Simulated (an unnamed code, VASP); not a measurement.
Two plane-wave programs on Ir

Contents of INCAR:

```
SYSTEM = Ir
  PREC = Accurate
  ENCUT = 500
  EDIFF = 1E-6
  ISMEAR = 1
  SIGMA = 0.1
  LREAL = .FALSE.
  LASPH = .TRUE.
  NELM = 120
  ALGO = Normal
  ISIF = 2
  LWAVE = .FALSE.
  LCHARG = .FALSE.
  NBANDS = 14
  GGA_COMPAT = .FALSE.
```

File KPOINTS:

```
regular mesh
0
G
  14 14 14
  0 0 0
```

Contents of POSCAR:

```
Ir
1.0
    0.0000000000      1.9060927672      1.9060927672
    1.9060927672      0.0000000000      1.9060927672
    1.9060927672      1.9060927672      0.0000000000
Ir
1
Direct
    0.0000000000      0.0000000000      0.0000000000
```

Input for the unnamed code:

```yaml
crystal:
  lattice:
    - [0.0, 1.9060927672, 1.9060927672]
    - [1.9060927672, 0.0, 1.9060927672]
    - [1.9060927672, 1.9060927672, 0.0]
  atoms:
    - { symbol: Ir, position: [0.0, 0.0, 0.0] }
hamiltonian:
  xc: lda
  pseudopotentials:
    kind: paw
    paw:
      Ir: "pseudopotentials/Ir.paw"
basis:
  ecutwfc: 420
  fft_grid_basis: typed
kpoints:
  mp_grid: { grid: [14, 14, 14], shift: [0, 0, 0] }
magnetization:
  spin_polarized: false
scf:
  occupations: { method: methfessel_paxton, width: 0.1 }
  lower_state_search: "off"
output:
  stress: true
```

Alike in both runs: task single point; functional LDA; k mesh 14 × 14 × 14; occupations methfessel-paxton of order 1, width 0.1 eV; no spin polarisation.

```csv
,VASP,unnamed code
version,VASP 6.6.1,unnamed code
potentials or method,"VASP PAW LDA potentials, release 64 (Ir_sv_GW), cutoff 500 eV","plane waves (420 eV) with PAW, scalar-relativistic"
valence electrons in the cell,17,17
```

|  | VASP | unnamed code | unnamed code less VASP |
| --- | --- | --- | --- |
| pressure (GPa) | -1.9 | -0.2 | +1.74 |

LDA's correlation is that of Perdew and Zunger in VASP and of Perdew and Wang (1992) in the unnamed code.

Neither program's run includes spin-orbit coupling.

Cost of the runs:

- unnamed code: 0.59 s of wall time on 2 threads of an Arm Neoverse V2, started by `dft run input.yaml --threads 2 --pin off --max-ram 5120MiB --backend cpu --events-out ev --progress --plain --runs-dir out`.

Each run was timed once on a shared host, so it is rough. A time includes anything else that the run computed. The unnamed code was a development build. These times show the scale of the cost.
